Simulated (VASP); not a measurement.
Here is a VASP 6.6.1 calculation.

File INCAR:

```
  PREC = Accurate
  ENCUT = 520
  EDIFF = 1E-6
  ISMEAR = 0
  SIGMA = 0.1
  LREAL = F
  LASPH = T
  NELM = 100
  ALGO = Fast
  ISIF = 2
  LWAVE = F
  LCHARG = T
  GGA = PE
  LELF = T
  LVHAR = T
  NBANDS = 46
```

File KPOINTS:

```
Automatic mesh
0
Gamma
  6 6 6
```

POSCAR

```
NaSc
1.0
    6.1099441640      0.0000000000      0.0000000000
    0.0000000000      6.1099441640      0.0000000000
    0.0000000000      0.0000000000      6.1099441640
Na Sc
4 4
Direct
    0.1556039880      0.1556039880      0.1556039880
    0.3443960120      0.8443960120      0.6556039880
    0.6556039880      0.3443960120      0.8443960120
    0.8443960120      0.6556039880      0.3443960120
    0.8494505872      0.8494505872      0.8494505872
    0.6505494128      0.1505494128      0.3494505872
    0.3494505872      0.6505494128      0.1505494128
    0.1505494128      0.3494505872      0.6505494128
```

Potentials or basis: VASP PAW PBE potentials, release 64 (Na_pv, Sc_sv).

The run is started by

```console
$ cat potpaw_PBE.64/Na_pv/POTCAR potpaw_PBE.64/Sc_sv/POTCAR > POTCAR
$ mpirun -np 1 vasp_std > vasp.out
```

Problem. Estimate the band gap on the k mesh.

Solution. Zero (bands 36 and 37 overlap by 0.03 eV).

Problem. Predict the pressure.

Solution. 0.0 GPa.

Forces in eV/Å, atoms in the order of the input:
```
Na  -0.001 -0.001 -0.001
Na   0.001  0.001 -0.001
Na  -0.001  0.001  0.001
Na   0.001 -0.001  0.001
Sc  -0.002 -0.002 -0.002
Sc   0.002  0.002 -0.002
Sc  -0.002  0.002  0.002
Sc   0.002 -0.002  0.002
```

Timing: the PBE single point behind this (8 atoms in its input) needed 22 min (wall time) on one MPI rank of Intel Xeon 8259CL. The host was shared, so the time is rough.
